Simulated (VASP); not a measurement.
Here is a VASP 6.6.1 calculation.

Contents of INCAR:

```
PREC     = Accurate       # precision mode
ENCUT    = 400            # plane-wave cutoff, eV
EDIFF    = 1E-6           # SCF threshold, eV
ISMEAR   = 1              # smearing method
SIGMA    = 0.1            # smearing width, eV
LREAL    = False          # projectors in reciprocal space
LASPH    = True           # aspherical terms in the spheres
NELM     = 120            # most SCF steps
ALGO     = Normal         # electronic algorithm
ISIF     = 2              # what is computed and relaxed
LWAVE    = False          # write WAVECAR
LCHARG   = False          # write CHGCAR
LDIPOL   = True         
IDIPOL   = 3            
DIPOL    = 0.5 0.5 0.500
GGA      = PE             # functional
NBANDS   = 40             # bands
GGA_COMPAT= False        
NELMDL   = -8
```

Contents of KPOINTS:

```
regular mesh
0
Gamma
  6 6 1
```

File POSCAR:

```
Al14Ag
1.0
    4.2859218466      2.4744781319      0.0000000000
   -4.2859218466      2.4744781319      0.0000000000
    0.0000000000      0.0000000000     21.3318491085
Al Ag
14 1
Direct
   -0.0004562897      0.0000000000      0.2766727098
    0.3337896230      0.6671229563      0.2766727098
    0.6666666667      0.3328770437      0.2766727098
    0.3325865816      1.0000000000      0.3889674111
    0.6666666667      0.6659199149      0.3889674111
    0.0007467518      0.3340800851      0.3889674111
    0.0000000000      0.6666666667      0.4999989480
    0.3333333333      0.3333333333      0.4999989480
    0.0007472876      0.0000000000      0.6110302943
    0.3325860457      0.6659193790      0.6110302943
    0.6666666667      0.3340806210      0.6110302943
    0.3337895408      1.0000000000      0.7233258374
    0.6666666667      0.6671228741      0.7233258374
   -0.0004562074      0.3328771259      0.7233258374
    0.6666666667      1.0000000000      0.4999992103
```

Potentials or basis: VASP PAW PBE potentials, release 64 (Al, Ag).

The run is started by

```bash
$ cat potpaw_PBE.64/Al/POTCAR potpaw_PBE.64/Ag/POTCAR > POTCAR
$ mpirun -np 1 vasp_std > vasp.out
```

Problem. What does it give for the largest force?

Solution. 0.017 eV/Å.

Problem. Predict the band gap on the k mesh.

Solution. Zero (an odd number of electrons rules out a gap without spin polarisation).

Forces in eV/Å, atoms in the order of the input:
```
Al   0.002  0.001 -0.014
Al   0.000 -0.002 -0.014
Al  -0.002  0.001 -0.014
Al   0.001  0.000  0.017
Al  -0.001  0.000  0.017
Al   0.000 -0.001  0.017
Al   0.000  0.000  0.000
Al   0.000  0.000  0.000
Al  -0.001  0.000 -0.017
Al   0.000  0.001 -0.017
Al   0.001  0.000 -0.017
Al  -0.002 -0.001  0.014
Al   0.002 -0.001  0.014
Al   0.000  0.002  0.014
Ag   0.000  0.000  0.000
```

Run time: the PBE single point behind this (15 atoms in its input) needed 2.8 min of wall time on one MPI rank of Intel Xeon 8481C. The host was shared with other jobs.
